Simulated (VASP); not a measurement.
# ZnS in VASP: single point with LDA

Aim: the single point of ZnS with LDA.

Everything below comes from runs of VASP 6.6.1. Logs are shortened: lines on timing, memory, paths and dates and some standing lists are left out, and cuts for length are marked.

### Step 1. The cell of the first run

The cell holds a slab with vacuum, 20 atoms: a = 3.741 Å, b = 6.133 Å, c = 28.039 Å, α = 90.00°, β = 90.00°, γ = 90.00°.

### Step 2. Single point, LDA

The input, INCAR:

```
  PREC = Accurate
  ENCUT = 400
  EDIFF = 1E-6
  ISMEAR = 0
  SIGMA = 0.03
  LREAL = False
  LASPH = True
  NELM = 120
  ALGO = Normal
  ISIF = 2
  LWAVE = False
  LCHARG = False
  LDIPOL = True
  IDIPOL = 3
  DIPOL = 0.5 0.5 0.500
  NBANDS = 106
  GGA_COMPAT = False
  NELMDL = -8
```

The input, KPOINTS:

```
regular mesh
0
Gamma
  5 3 1
```

The input, POSCAR:

```
ZnS
1.0
    3.7410472861      0.0000000000      0.0000000000
    0.0000000000      6.1333485769      0.0000000000
    0.0000000000      0.0000000000     28.0392644271
Zn S
10 10
Direct
    0.5000000000     -0.0491585321      0.2680563767
    1.0000000000      0.5139443302      0.2845980990
    1.0000000000      0.0028076294      0.3667156528
    0.5000000000      0.5069091574      0.4028231742
    0.5000000000      0.0042929994      0.4813640085
    1.0000000000      0.5042928275      0.5186359263
    1.0000000000      0.0069089869      0.5971768268
    0.5000000000      0.5028069683      0.6332842192
    0.5000000000      0.0139436948      0.7154020384
    1.0000000000      0.4508409886      0.7319436034
    0.5000000000      0.6136653461      0.2441488990
    1.0000000000      0.1318963337      0.2886690482
    1.0000000000      0.6288165553      0.3640038741
    0.5000000000      0.1314882416      0.4043671699
    0.5000000000      0.6303400263      0.4802432331
    1.0000000000      0.1303397744      0.5197567635
    1.0000000000      0.6314880416      0.5956327743
    0.5000000000      0.1288158112      0.6359962343
    0.5000000000      0.6318957325      0.7113308182
    1.0000000000      0.1136650868      0.7558512600
```

Potentials or basis: VASP PAW LDA potentials, release 64 (Zn, S).

Started as:

```
cat potpaw_LDA.64/Zn/POTCAR potpaw_LDA.64/S/POTCAR > POTCAR
mpirun -np 1 vasp_std > vasp.out
```

OUTCAR:

```text
PREC = Accurate
   ENCUT = 400
   EDIFF = 1E-6
   ISMEAR = 0
   LREAL = False
   LASPH = True
   NELM = 120
   ISIF = 2
   NELMDL = -8

 ion  position               nearest neighbor table
   1  0.500  0.951  0.268-  11 2.17  12 2.25  12 2.25
   2  0.000  0.514  0.285-  11 2.27  11 2.27  13 2.34  12 2.35
   3  0.000  0.003  0.367-  14 2.29  14 2.29  13 2.30  12 2.33
   4  0.500  0.507  0.403-  13 2.29  13 2.29  15 2.30  14 2.30
   5  0.500  0.004  0.481-  16 2.29  16 2.29  15 2.29  14 2.30
   6  0.000  0.504  0.519-  15 2.29  15 2.29  16 2.29  17 2.30
   7  0.000  0.007  0.597-  18 2.29  18 2.29  16 2.30  17 2.30
   8  0.500  0.503  0.633-  17 2.29  17 2.29  18 2.30  19 2.33
   9  0.500  0.014  0.715-  20 2.27  20 2.27  18 2.34  19 2.35
  10  0.000  0.451  0.732-  20 2.17  19 2.25  19 2.25
  11  0.500  0.614  0.244-   1 2.17   2 2.27   2 2.27
  12  0.000  0.132  0.289-   1 2.25   1 2.25   3 2.33   2 2.35
  13  0.000  0.629  0.364-   4 2.29   4 2.29   3 2.30   2 2.34
  14  0.500  0.131  0.404-   3 2.29   3 2.29   5 2.30   4 2.30
  15  0.500  0.630  0.480-   6 2.29   6 2.29   5 2.29   4 2.30
  16  0.000  0.130  0.520-   5 2.29   5 2.29   6 2.29   7 2.30
  17  0.000  0.631  0.596-   8 2.29   8 2.29   6 2.30   7 2.30
  18  0.500  0.129  0.636-   7 2.29   7 2.29   8 2.30   9 2.34
  19  0.500  0.632  0.711-  10 2.25  10 2.25   8 2.33   9 2.35
  20  0.000  0.114  0.756-  10 2.17   9 2.27   9 2.27

  LATTYP: Found a simple orthorhombic cell.
 ALAT       =     3.7410472861
 B/A-ratio  =     1.6394736842
 C/A-ratio  =     7.4950307448

  Lattice vectors:

 A1 = (   3.7410472861,   0.0000000000,   0.0000000000)
 A2 = (   0.0000000000,   6.1333485769,   0.0000000000)
 A3 = (   0.0000000000,   0.0000000000,  28.0392644271)

Analysis of symmetry for initial positions (statically):
=====================================================================
 Subroutine PRICEL returns:
 Original cell was already a primitive cell.

 Routine SETGRP: Setting up the symmetry group for a
 simple orthorhombic supercell.

 Subroutine GETGRP returns: Found  4 space group operations
 (whereof  2 operations were pure point group operations)
 out of a pool of  8 trial point group operations.

The static configuration has the point symmetry C_1h.
 The point group associated with its full space group is C_2v.

Analysis of symmetry for dynamics (positions and initial velocities):
=====================================================================
 Subroutine PRICEL returns:
 Original cell was already a primitive cell.

 Routine SETGRP: Setting up the symmetry group for a
 simple orthorhombic supercell.

 Subroutine GETGRP returns: Found  4 space group operations
 (whereof  2 operations were pure point group operations)
 out of a pool of  8 trial point group operations.

The dynamic configuration has the point symmetry C_1h.
 The point group associated with its full space group is C_2v.

 Subroutine INISYM returns: Found  4 space group operations
 (whereof  2 operations are pure point group operations),
 and found     1 'primitive' translations

----------------------------------------------------------------------------------------

                                     Primitive cell

  volume of cell :     643.3650

  direct lattice vectors                    reciprocal lattice vectors
     3.741047286  0.000000000  0.000000000     0.267304828  0.000000000  0.000000000
     0.000000000  6.133348577  0.000000000     0.000000000  0.163043073  0.000000000
     0.000000000  0.000000000 28.039264427     0.000000000  0.000000000  0.035664274

  length of vectors
     3.741047286  6.133348577 28.039264427     0.267304828  0.163043073  0.035664274

  position of ions in fractional coordinates (direct lattice)
     0.500000000  0.950841468  0.268056377
     0.000000000  0.513944330  0.284598099
     0.000000000  0.002807629  0.366715653
     0.500000000  0.506909157  0.402823174
     0.500000000  0.004292999  0.481364009
     0.000000000  0.504292828  0.518635926
[... 12 lines left out ...]
     0.500000000  0.631895732  0.711330818
     0.000000000  0.113665087  0.755851260

  ion indices of the primitive-cell ions
   primitive index   ion index
                 1           1
                 2           2
                 3           3
                 4           4
                 5           5
                 6           6
[... 12 lines left out ...]
                19          19
                20          20

----------------------------------------------------------------------------------------

 KPOINTS: regular mesh

Automatic generation of k-mesh.
 Grid dimensions read from file:
 generate k-points for:    5    3    1

 Generating k-lattice:

  Cartesian coordinates                     Fractional coordinates (reciprocal lattice)
     0.053460966  0.000000000  0.000000000     0.200000000  0.000000000  0.000000000
     0.000000000  0.054347691  0.000000000     0.000000000  0.333333333  0.000000000
     0.000000000  0.000000000  0.035664274     0.000000000  0.000000000  1.000000000

  Length of vectors
     0.053460966  0.054347691  0.035664274

  Shift w.r.t. Gamma in fractional coordinates (k-lattice)
     0.000000000  0.000000000  0.000000000

 Subroutine IBZKPT returns following result:
 ===========================================

 Found      6 irreducible k-points:

 Following reciprocal coordinates:
            Coordinates               Weight
  0.000000  0.000000  0.000000      1.000000
  0.200000  0.000000  0.000000      2.000000
  0.400000  0.000000  0.000000      2.000000
  0.000000  0.333333  0.000000      2.000000
  0.200000  0.333333  0.000000      4.000000
  0.400000  0.333333  0.000000      4.000000
   k-points           NKPTS =      6   k-points in BZ     NKDIM =      6   number of bands    NBANDS=    106
   number of dos      NEDOS =    301   number of ions     NIONS =     20
   total plane-waves  NPLWV = 184320
   dimension x,y,z NGX =    24 NGY =   40 NGZ =  192
   dimension x,y,z NGXF=    48 NGYF=   80 NGZF=  384
   ions per type =              10  10
   NGX,Y,Z   is equivalent  to a cutoff of  10.67, 10.84, 11.38 a.u.
   NGXF,Y,Z  is equivalent  to a cutoff of  21.33, 21.68, 22.77 a.u.
 SYSTEM =  unknown system
   PREC   = accura    normal or accurate (medium, high low for compatibility)
   ISTART =      0    job   : 0-new  1-cont  2-samecut
   ICHARG =      2    charge: 1-file 2-atom 10-const
   ISPIN  =      1    spin polarized calculation?
   LNONCOLLINEAR =      F non collinear calculations
   LSORBIT =      F    spin-orbit coupling
   LASPH  =      T    aspherical Exc in radial PAW
   ENCUT  =  400.0 eV  29.40 Ry    5.42 a.u.   6.10 10.00 45.72*2*pi/ulx,y,z
   NELM   =    120;   NELMIN=  2; NELMDL= -8     # of ELM steps
   EDIFF  = 0.1E-05   stopping-criterion for ELM
   LREAL  =      F    real-space projection
   EDIFFG = 0.1E-04   stopping-criterion for IOM
   NSW    =      0    number of steps for IOM
   IBRION =     -1    ionic relax: 0-MD 1-quasi-New 2-CG
   NFREE  =      0    steps in history (QN), initial steepest desc. (CG)
   ISIF   =      2    stress and relaxation
   ISYM   =      2    0-nonsym 1-usesym 2-fastsym
   POTIM  = 0.5000    time-step for ionic-motion
   TEBEG  =    0.0;   TEEND  =   0.0 temperature during run
   PSTRESS=    0.0 pullay stress
   NELECT =     180.0000    total number of electrons
   NUPDOWN=      -1.0000    fix difference up-down
   EMIN   =  10.00;   EMAX   =-10.00  energy-range for DOS
   EFERMI =   0.00;   METHOD = LEGACY
   ISMEAR =     0;   SIGMA  =   0.03  broadening in eV -4-tet -1-fermi 0-gaus
   EFERMI_NEDOS =   21; number of points for ismear=-14 and -15
   IALGO  =     38    algorithm
   IMIX   =      4    mixing-type and parameters
     AMIX     =   0.40;   BMIX     =  1.00
     AMIX_MAG =   1.60;   BMIX_MAG =  1.00
  volume/ion in A,a.u.               =      32.17       217.08
  Fermi-wavevector in a.u.,A,eV,Ry     =   1.070730  2.023386 15.598563  1.146462
  Thomas-Fermi vector in A             =   2.206449
   LORBIT       =      0    0 simple, 1 ext, 2 COOP (PROOUT), +10 PAW based schemes
   GGA     = CA    functional components
   LHFCALC =     F    Hartree Fock is set to
   AEXX    =    0.0000 exact exchange contribution
   IVDW    =     0    specifies the selected vdW correction
   LEPSILON=     F    determine dielectric tensor
   LRPA    =     F    only Hartree local field effects (RPA)
 non-spin polarized calculation
 Gauss-broadening in eV      SIGMA  =   0.03
  energy-cutoff  :      400.00
  volume of cell :      643.37
 maximum number of plane-waves:     11719
   NGX = 13   NGY = 21   NGZ = 91

 dipolmoment           0.000000      0.000000      0.000000 electrons x Angstroem

 number of electron     180.0000214 magnetization

 dipolmoment           0.000000      0.000000     -0.000005 electrons x Angstroem

 Free energy of the ion-electron system (eV)
  ---------------------------------------------------
  ext. energy  EPLUGINS =         0.00000000
  ---------------------------------------------------
  free energy    TOTEN  =       -80.26620523 eV

  energy without entropy =      -80.26620523  energy(sigma->0) =      -80.26620523

 E-fermi :  -0.9261     XC(G=0):  -6.4056

 val. band max:       -1.0887531041   @ k =   0.0000   0.0000   0.0000
 cond. band min:       1.1531111378   @ k =   0.0000   0.0000   0.0000
 fundamental gap:      2.2418642419
 Fermi energy:        -0.9261346336

 k-point     1 :       0.0000    0.0000    0.0000
  band No.  band energies     occupation
      1     -14.6783      2.00000
      2     -14.5024      2.00000
      3     -14.2385      2.00000
      4     -13.9407      2.00000
      5     -13.7219      2.00000
      6     -13.6091      2.00000
[... 94 lines left out ...]
    101       3.7727      0.00000
    102       3.8802      0.00000

 k-point     2 :       0.2000    0.0000    0.0000
  band No.  band energies     occupation
      1     -14.4634      2.00000
      2     -14.3045      2.00000
      3     -14.0683      2.00000
      4     -13.7999      2.00000
      5     -13.5904      2.00000
      6     -13.4990      2.00000
[... 514 lines left out ...]
    101       3.8943      0.00000
    102       4.0928      0.00000
 [bands above 102 left out]

------------------------ aborting loop because EDIFF is reached ----------------------------------------

 vacuum level on the upper side and lower side of the slab       (xc-potential included)        -0.221        -0.221

  FORCE on cell =-STRESS in cart. coord.  units (eV):
  Direction    XX          YY          ZZ          XY          YZ          ZX
  --------------------------------------------------------------------------------------
  -------------------------------------------------------------------------------------
  Total       -0.8230565      0.3545019     -0.2467954      0.0000000      0.0000000      0.0000000
  in kB       -2.0496644      0.8828189     -0.6145967      0.0000000      0.0000000      0.0000000
  external PRESSURE =      -0.5938141 kB  Pullay stress =       0.0000000 kB

 VOLUME and BASIS-vectors are now :
 -----------------------------------------------------------------------------
  energy-cutoff  :      400.00
  volume of cell :      643.37
      direct lattice vectors                 reciprocal lattice vectors
     3.741047286  0.000000000  0.000000000     0.267304828  0.000000000  0.000000000
     0.000000000  6.133348577  0.000000000     0.000000000  0.163043073  0.000000000
     0.000000000  0.000000000 28.039264427     0.000000000  0.000000000  0.035664274

 POSITION                                       TOTAL-FORCE (eV/Angst)
 -----------------------------------------------------------------------------------
      1.87052      5.83184      7.51610         0.000000      0.013483     -0.005024
      0.00000      3.15220      7.97992         0.000000     -0.008297     -0.009654
      0.00000      0.01722     10.28244         0.000000      0.006603      0.000918
      1.87052      3.10905     11.29487         0.000000      0.003107      0.003918
      1.87052      0.02633     13.49709         0.000000     -0.000053      0.006216
      0.00000      3.09300     14.54217         0.000000     -0.000053     -0.006216
[... 12 lines left out ...]
      1.87052      3.87564     19.94519         0.000000      0.004130      0.004751
      0.00000      0.69715     21.19351         0.000000     -0.019386      0.014893
 -----------------------------------------------------------------------------------
    total drift:                                0.000000     -0.021245     -0.000670

  FREE ENERGIE OF THE ION-ELECTRON SYSTEM (eV)
  ---------------------------------------------------
  free  energy   TOTEN  =       -80.2662052346 eV

  energy  without entropy=      -80.2662052346  energy(sigma->0) =      -80.26620523

 vacuum level on the upper side and lower side of the slab         4.843         4.843
```

Wall time 7.7 min (1 thread of Oxide Virtual Turin-like, shared host); peak memory 0.42 GiB.

What came out:

* Free energy: -80.2662 eV
* Largest force: 0.024 eV/Å
* Band gap on the k mesh: 2.24 eV

Forces on the atoms (eV/Å):
```
Zn   0.000  0.013 -0.005
Zn   0.000 -0.008 -0.010
Zn   0.000  0.007  0.001
Zn   0.000  0.003  0.004
Zn   0.000  0.000  0.006
Zn   0.000  0.000 -0.006
Zn   0.000  0.003 -0.004
Zn   0.000  0.007 -0.001
Zn   0.000 -0.008  0.010
Zn   0.000  0.013  0.005
S    0.000 -0.019 -0.015
S    0.000  0.004 -0.005
S    0.000  0.003  0.004
S    0.000  0.001 -0.007
S    0.000 -0.003 -0.004
S    0.000 -0.003  0.004
S    0.000  0.001  0.007
S    0.000  0.003 -0.004
S    0.000  0.004  0.005
S    0.000 -0.019  0.015
```
